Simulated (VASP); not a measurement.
TiSi2: single point with PBEsol

Crystal: TiSi2.

```
CELL_PARAMETERS angstrom
-1.50517 1.73822 4.27530
1.50517 -1.73822 4.27530
1.50517 1.73822 -4.27530
ATOMIC_POSITIONS crystal
Ti 0.00000 0.00000 0.00000
Si 0.34839 0.34839 0.00000
Si 0.65161 0.65161 0.00000
```

This cell differs from its parent crystal: atoms shifted along a free coordinate.

```yaml
Program: VASP 6.6.1
Task: single point
Functional: PBEsol
Potentials_or_basis: VASP PAW PBE potentials, release 64 (Ti_sv, Si)
Cutoff: 520 eV
k_mesh: 18 × 18 × 18
Occupations: gaussian, width 0.15 eV
Spin: no spin polarisation
Dipole_correction: no
Further_INCAR_settings: ALGO = Normal; EDIFF = 1e-06; NBANDS = 17
```

| Property | Result |
| --- | --- |
| Pressure | -6.3 GPa |
| Largest force | 1.062 eV/Å |
| Band gap on the k mesh | zero (bands 10 and 11 overlap by 2.55 eV) |

Forces on the atoms (eV/Å):
```
Ti   0.000  0.000  0.000
Si   0.000  0.000 -1.062
Si   0.000  0.000  1.062
```

Stress tensor (GPa, compression positive):
```
-6.99  0.00  0.00
 0.00 -4.04  0.00
 0.00  0.00 -7.98
```

Levels at points of the mesh, in eV from the Fermi level:
```tsv
k point	band 7	band 8	band 9	band 10	band 11	band 12	band 13	band 14
(0.00, 0.00, 0.00)	-4.12	-1.48	-0.75	0.95	2.11	2.21	2.90	3.65
(0.50, 0.00, 0.00)	-4.18	-3.91	-0.51	0.46	1.98	2.35	3.19	3.33
(0.00, 0.50, 0.00)	-3.74	-3.63	-1.31	-0.23	1.03	3.12	3.25	3.52
(0.50, 0.50, 0.00)	-4.37	-4.05	-2.34	-1.34	-1.30	2.71	3.27	3.38
(0.50, 0.50, 0.50)	-1.15	-0.65	0.15	0.36	1.82	2.15	2.66	3.41
```

Wall time 10 min on 1 thread of Intel(R) Xeon(R) Platinum 8488C (Sapphire Rapids), on a shared host, peak memory 0.72 GiB.

Caveat: the cell differs from its parent crystal (atoms shifted along a free coordinate); the cell stands under tension; the PAW data sets were made with another functional, which shifts forces and pressure a little.
